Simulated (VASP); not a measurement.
# Al12N in VASP: notebook

Runs on Al12N. Level: PBE. Tasks: single point.

Program: VASP 6.6.1. These are calculated values, not measurements. Logs are shortened: lines on timing, memory, paths and dates and some standing lists are left out, and cuts for length are marked.

### 1 The cell of the first run

The cell holds a slab with vacuum, 13 atoms: a = 5.714 Å, b = 5.714 Å, c = 20.102 Å, α = 90.00°, β = 90.00°, γ = 120.00°.

### 2 Single point, PBE

INCAR reads:

```
SYSTEM = Al12N
PREC = Accurate
ENCUT = 520
EDIFF = 1E-6
ISMEAR = 0
SIGMA = 0.1
LREAL = .False.
LASPH = .True.
NELM = 60
ALGO = Fast
ISIF = 2
LWAVE = .False.
LCHARG = .True.
LDIPOL = .True.
IDIPOL = 3
DIPOL = 0.5 0.5 0.329
GGA = PE
LELF = .True.
LVHAR = .True.
LVACPOTAV = .True.
NBANDS = 32
```

KPOINTS reads:

```
Automatic mesh
0
Gamma
  6 6 1
  0 0 0
```

POSCAR reads:

```
Al12N
1.0
    5.7143028096      0.0000000000      0.0000000000
   -2.8571514048      4.9487313980      0.0000000000
    0.0000000000      0.0000000000     20.1016425062
Al N
12 1
Direct
    0.3333333333      0.1666666667      0.1989887144
    0.3333333333      0.6666666667      0.1989887144
    0.8333333333      0.1666666667      0.1989887144
    0.8333333333      0.6666666667      0.1989887144
    0.1666666667      0.3333333333      0.3134533093
    0.1666666667      0.8333333333      0.3134533093
    0.6666666667      0.3333333333      0.3134533093
    0.6666666667      0.8333333333      0.3134533093
    0.0000000000      0.0000000000      0.4279074460
    0.0000000000      0.5000000000      0.4279074460
    0.5000000000      0.0000000000      0.4279074460
    0.5000000000      0.5000000000      0.4279074460
    0.0000000000      0.0833333333      0.5113505158
```

Potentials or basis: VASP PAW PBE potentials, release 64 (Al, N).

Command:

```
$ cat potpaw_PBE.64/Al/POTCAR potpaw_PBE.64/N/POTCAR > POTCAR
$ mpirun -np 1 vasp_std > vasp.out
```

OUTCAR:

```text
SYSTEM = Al12N
   PREC = Accurate
   ENCUT = 520
   EDIFF = 1E-6
   ISMEAR = 0
   LREAL = .False.
   LASPH = .True.
   NELM = 60
   ISIF = 2
   GGA = PE

 ion  position               nearest neighbor table
   1  0.333  0.167  0.199-   5 2.83   6 2.83   7 2.83   4 2.86   2 2.86   2 2.86   4 2.86   3 2.86
                             3 2.86
   2  0.333  0.667  0.199-   6 2.83   5 2.83   8 2.83   3 2.86   1 2.86   1 2.86   3 2.86   4 2.86
                             4 2.86
   3  0.833  0.167  0.199-   7 2.83   8 2.83   5 2.83   4 2.86   2 2.86   4 2.86   2 2.86   1 2.86
                             1 2.86
   4  0.833  0.667  0.199-   8 2.83   7 2.83   6 2.83   3 2.86   1 2.86   3 2.86   1 2.86   2 2.86
                             2 2.86
   5  0.167  0.333  0.313-   9 2.83  12 2.83  10 2.83   1 2.83   2 2.83   3 2.83   8 2.86   6 2.86
                             6 2.86   8 2.86   7 2.86   7 2.86
   6  0.167  0.833  0.313-  10 2.83  11 2.83   9 2.83   2 2.83   1 2.83   4 2.83   7 2.86   5 2.86
                             5 2.86   7 2.86   8 2.86   8 2.86
   7  0.667  0.333  0.313-  11 2.83  10 2.83  12 2.83   3 2.83   4 2.83   1 2.83   8 2.86   6 2.86
                             8 2.86   6 2.86   5 2.86   5 2.86
   8  0.667  0.833  0.313-  12 2.83   9 2.83  11 2.83   4 2.83   3 2.83   2 2.83   7 2.86   5 2.86
                             7 2.86   5 2.86   6 2.86   6 2.86
   9  0.000  0.000  0.428-  13 1.74   5 2.83   8 2.83   6 2.83  12 2.86  10 2.86  10 2.86  12 2.86
                            11 2.86  11 2.86
  10  0.000  0.500  0.428-   6 2.83   7 2.83   5 2.83   9 2.86  11 2.86   9 2.86  11 2.86  12 2.86
                            12 2.86
  11  0.500  0.000  0.428-   7 2.83   6 2.83   8 2.83  10 2.86  12 2.86  12 2.86  10 2.86   9 2.86
                             9 2.86
  12  0.500  0.500  0.428-   8 2.83   5 2.83   7 2.83   9 2.86  11 2.86  11 2.86   9 2.86  10 2.86
                            10 2.86
  13  0.000  0.083  0.511-   9 1.74

  LATTYP: Found a hexagonal cell.
 ALAT       =     5.7143028096
 C/A-ratio  =     3.5177769145

  Lattice vectors:

 A1 = (   5.7143028096,   0.0000000000,   0.0000000000)
 A2 = (  -2.8571514048,   4.9487313980,   0.0000000000)
 A3 = (   0.0000000000,   0.0000000000,  20.1016425062)

Analysis of symmetry for initial positions (statically):
=====================================================================
 Subroutine PRICEL returns:
 Original cell was already a primitive cell.

 Routine SETGRP: Setting up the symmetry group for a
 hexagonal supercell.

 Subroutine GETGRP returns: Found  1 space group operations
 (whereof  1 operations were pure point group operations)
 out of a pool of 24 trial point group operations.

The static configuration has the point symmetry C_1 .

Analysis of symmetry for dynamics (positions and initial velocities):
=====================================================================
 Subroutine PRICEL returns:
 Original cell was already a primitive cell.

 Routine SETGRP: Setting up the symmetry group for a
 hexagonal supercell.

 Subroutine GETGRP returns: Found  1 space group operations
 (whereof  1 operations were pure point group operations)
 out of a pool of 24 trial point group operations.

The dynamic configuration has the point symmetry C_1 .

 Subroutine INISYM returns: Found  1 space group operations
 (whereof  1 operations are pure point group operations),
 and found     1 'primitive' translations

----------------------------------------------------------------------------------------

                                     Primitive cell

  volume of cell :     568.4453

  direct lattice vectors                    reciprocal lattice vectors
     5.714302810  0.000000000  0.000000000     0.174999476  0.101035995  0.000000000
    -2.857151405  4.948731398  0.000000000     0.000000000  0.202071990  0.000000000
     0.000000000  0.000000000 20.101642506     0.000000000  0.000000000  0.049747179

  length of vectors
     5.714302810  5.714302810 20.101642506     0.202071990  0.202071990  0.049747179

  position of ions in fractional coordinates (direct lattice)
     0.333333333  0.166666667  0.198988714
     0.333333333  0.666666667  0.198988714
     0.833333333  0.166666667  0.198988714
     0.833333333  0.666666667  0.198988714
     0.166666667  0.333333333  0.313453309
     0.166666667  0.833333333  0.313453309
     0.666666667  0.333333333  0.313453309
     0.666666667  0.833333333  0.313453309
     0.000000000  0.000000000  0.427907446
     0.000000000  0.500000000  0.427907446
     0.500000000  0.000000000  0.427907446
     0.500000000  0.500000000  0.427907446
     0.000000000  0.083333333  0.511350516

  ion indices of the primitive-cell ions
   primitive index   ion index
                 1           1
                 2           2
                 3           3
                 4           4
                 5           5
                 6           6
                 7           7
                 8           8
                 9           9
                10          10
                11          11
                12          12
                13          13

----------------------------------------------------------------------------------------

 KPOINTS: Automatic mesh

Automatic generation of k-mesh.
 Grid dimensions read from file:
 generate k-points for:    6    6    1

 Generating k-lattice:

  Cartesian coordinates                     Fractional coordinates (reciprocal lattice)
     0.029166579  0.016839332  0.000000000     0.166666667  0.000000000  0.000000000
     0.000000000  0.033678665  0.000000000     0.000000000  0.166666667  0.000000000
     0.000000000  0.000000000  0.049747179     0.000000000  0.000000000  1.000000000

  Length of vectors
     0.033678665  0.033678665  0.049747179

  Shift w.r.t. Gamma in fractional coordinates (k-lattice)
     0.000000000  0.000000000  0.000000000

 Subroutine IBZKPT returns following result:
 ===========================================

 Found     20 irreducible k-points:

 Following reciprocal coordinates:
            Coordinates               Weight
  0.000000  0.000000  0.000000      1.000000
  0.166667  0.000000  0.000000      2.000000
  0.000000  0.166667  0.000000      2.000000
 -0.166667  0.166667  0.000000      2.000000
  0.333333 -0.000000  0.000000      2.000000
  0.000000  0.333333  0.000000      2.000000
[... 12 lines left out ...]
  0.500000 -0.166667  0.000000      2.000000
  0.333333  0.333333  0.000000      2.000000
   k-points           NKPTS =     20   k-points in BZ     NKDIM =     20   number of bands    NBANDS=     32
   number of dos      NEDOS =    301   number of ions     NIONS =     13
   total plane-waves  NPLWV = 264600
   dimension x,y,z NGX =    42 NGY =   42 NGZ =  150
   dimension x,y,z NGXF=    84 NGYF=   84 NGZF=  300
   ions per type =              12   1
   NGX,Y,Z   is equivalent  to a cutoff of  12.22, 12.22, 12.41 a.u.
   NGXF,Y,Z  is equivalent  to a cutoff of  24.44, 24.44, 24.81 a.u.
 SYSTEM =  Al12N
   PREC   = accura    normal or accurate (medium, high low for compatibility)
   ISTART =      0    job   : 0-new  1-cont  2-samecut
   ICHARG =      2    charge: 1-file 2-atom 10-const
   ISPIN  =      1    spin polarized calculation?
   LNONCOLLINEAR =      F non collinear calculations
   LSORBIT =      F    spin-orbit coupling
   LASPH  =      T    aspherical Exc in radial PAW
   ENCUT  =  520.0 eV  38.22 Ry    6.18 a.u.  10.62 10.62 37.38*2*pi/ulx,y,z
   NELM   =     60;   NELMIN=  2; NELMDL= -5     # of ELM steps
   EDIFF  = 0.1E-05   stopping-criterion for ELM
   LREAL  =      F    real-space projection
   EDIFFG = 0.1E-04   stopping-criterion for IOM
   NSW    =      0    number of steps for IOM
   IBRION =     -1    ionic relax: 0-MD 1-quasi-New 2-CG
   NFREE  =      0    steps in history (QN), initial steepest desc. (CG)
   ISIF   =      2    stress and relaxation
   ISYM   =      2    0-nonsym 1-usesym 2-fastsym
   POTIM  = 0.5000    time-step for ionic-motion
   TEBEG  =    0.0;   TEEND  =   0.0 temperature during run
   PSTRESS=    0.0 pullay stress
   NELECT =      41.0000    total number of electrons
   NUPDOWN=      -1.0000    fix difference up-down
   EMIN   =  10.00;   EMAX   =-10.00  energy-range for DOS
   EFERMI =   0.00;   METHOD = LEGACY
   ISMEAR =     0;   SIGMA  =   0.10  broadening in eV -4-tet -1-fermi 0-gaus
   EFERMI_NEDOS =   21; number of points for ismear=-14 and -15
   IALGO  =     68    algorithm
   IMIX   =      4    mixing-type and parameters
     AMIX     =   0.40;   BMIX     =  1.00
     AMIX_MAG =   1.60;   BMIX_MAG =  1.00
  volume/ion in A,a.u.               =      43.73       295.08
  Fermi-wavevector in a.u.,A,eV,Ry     =   0.681459  1.287771  6.318365  0.464387
  Thomas-Fermi vector in A             =   1.760248
   LORBIT       =      0    0 simple, 1 ext, 2 COOP (PROOUT), +10 PAW based schemes
   GGA     = PE    functional components
   LHFCALC =     F    Hartree Fock is set to
   AEXX    =    0.0000 exact exchange contribution
   IVDW    =     0    specifies the selected vdW correction
   LEPSILON=     F    determine dielectric tensor
   LRPA    =     F    only Hartree local field effects (RPA)
 non-spin polarized calculation
 RMM-DIIS sequential band-by-band and
 Gauss-broadening in eV      SIGMA  =   0.10
  energy-cutoff  :      520.00
  volume of cell :      568.45
 maximum number of plane-waves:     15351
   NGX = 21   NGY = 21   NGZ = 75

 dipolmoment           0.000000      0.000000     -0.070750 electrons x Angstroem

 number of electron      41.0000001 magnetization

 dipolmoment           0.000000      0.000000      0.355755 electrons x Angstroem

 Free energy of the ion-electron system (eV)
  ---------------------------------------------------
  ext. energy  EPLUGINS =         0.00000000
  ---------------------------------------------------
  free energy    TOTEN  =       -47.68006210 eV

  energy without entropy =      -47.64457246  energy(sigma->0) =      -47.66231728

 E-fermi :  -0.3691     XC(G=0):  -4.5903

 val. band max:       -0.3867487594   @ k =  -0.1667   0.1667   0.0000
 cond. band min:      -0.3676779088   @ k =   0.0000   0.1667   0.0000
 fundamental gap:      0.0190708507
 Fermi energy:        -0.3690890554

 k-point     1 :       0.0000    0.0000    0.0000
  band No.  band energies     occupation
      1     -13.0272      2.00000
      2     -10.8998      2.00000
      3      -9.0599      2.00000
      4      -6.2536      2.00000
      5      -5.1156      2.00000
      6      -5.1003      2.00000
[... 24 lines left out ...]
     31       3.1291      0.00000
     32       3.2137      0.00000

 k-point     2 :       0.1667    0.0000    0.0000
  band No.  band energies     occupation
      1     -13.0166      2.00000
      2     -10.7388      2.00000
      3      -8.9072      2.00000
      4      -6.8440      2.00000
      5      -6.1224      2.00000
      6      -5.8863      2.00000
[... 24 lines left out ...]
     31       3.4799      0.00000
     32       3.5415      0.00000
[... 593 lines left out ...]
     31       2.8761      0.00000
     32       3.1362      0.00000

 k-point    20 :       0.3333    0.3333    0.0000
  band No.  band energies     occupation
      1     -12.9811      2.00000
      2      -8.9873      2.00000
      3      -8.9807      2.00000
      4      -8.8865      2.00000
      5      -7.2807      2.00000
      6      -7.2697      2.00000
[... 24 lines left out ...]
     31       2.7857      0.00000
     32       3.0620      0.00000

------------------------ aborting loop because EDIFF is reached ----------------------------------------

  FORCE on cell =-STRESS in cart. coord.  units (eV):
  Direction    XX          YY          ZZ          XY          YZ          ZX
  --------------------------------------------------------------------------------------
  -------------------------------------------------------------------------------------
  Total       -4.5259817     -3.8426443      1.6793922      0.0774519      2.0972905     -1.4327038
  in kB      -12.7565930    -10.8305894      4.7334090      0.2183002      5.9112658     -4.0381117
  external PRESSURE =      -6.2845911 kB  Pullay stress =       0.0000000 kB

 VOLUME and BASIS-vectors are now :
 -----------------------------------------------------------------------------
  energy-cutoff  :      520.00
  volume of cell :      568.45
      direct lattice vectors                 reciprocal lattice vectors
     5.714302810  0.000000000  0.000000000     0.174999476  0.101035995  0.000000000
    -2.857151405  4.948731398  0.000000000     0.000000000  0.202071990  0.000000000
     0.000000000  0.000000000 20.101642506     0.000000000  0.000000000  0.049747179

 POSITION                                       TOTAL-FORCE (eV/Angst)
 -----------------------------------------------------------------------------------
      1.42858      0.82479      4.00000        -0.000167     -0.027134     -0.126073
     -0.00000      3.29915      4.00000         0.004733     -0.034646     -0.093507
      4.28573      0.82479      4.00000        -0.020778      0.012530     -0.126344
      2.85715      3.29915      4.00000         0.029016      0.037201     -0.153292
      0.00000      1.64958      6.30093         0.028599      0.003772      0.107840
     -1.42858      4.12394      6.30093        -0.103812      0.059929      0.068292
      2.85715      1.64958      6.30093         0.027502     -0.044454      0.005465
      1.42858      4.12394      6.30093         0.063205      0.027954      0.108807
      0.00000      0.00000      8.60164         0.409404     -0.730027     -1.135640
     -1.42858      2.47437      8.60164         0.306086     -0.291096      0.623286
      2.85715      0.00000      8.60164         0.193946     -0.192889      0.334433
      1.42858      2.47437      8.60164        -0.139833     -0.103365      0.355765
     -0.23810      0.41239     10.27899        -0.797902      1.282225      0.030966
 -----------------------------------------------------------------------------------
    total drift:                               -0.000008      0.000020      0.000131

  FREE ENERGIE OF THE ION-ELECTRON SYSTEM (eV)
  ---------------------------------------------------
  free  energy   TOTEN  =       -47.6800621000 eV

  energy  without entropy=      -47.6445724625  energy(sigma->0) =      -47.66231728

 vacuum level on the upper side and lower side of the slab         5.887         3.611
```

Run time: 21 min. Hardware: 1 thread of Oxide Virtual Turin-like, shared host; peak memory 0.71 GiB.

Results:

```yaml
Free_energy: -47.6801 eV
Largest_force: 1.511 eV/Å
Band_gap_on_the_k_mesh: zero (an odd number of electrons rules out a gap without spin polarisation)
```

Forces on the atoms (eV/Å):
```
Al   0.000 -0.027 -0.126
Al   0.005 -0.035 -0.094
Al  -0.021  0.013 -0.126
Al   0.029  0.037 -0.153
Al   0.029  0.004  0.108
Al  -0.104  0.060  0.068
Al   0.028 -0.044  0.005
Al   0.063  0.028  0.109
Al   0.409 -0.730 -1.136
Al   0.306 -0.291  0.623
Al   0.194 -0.193  0.334
Al  -0.140 -0.103  0.356
N   -0.798  1.282  0.031
```

(Part 1 of 2 ends here.)
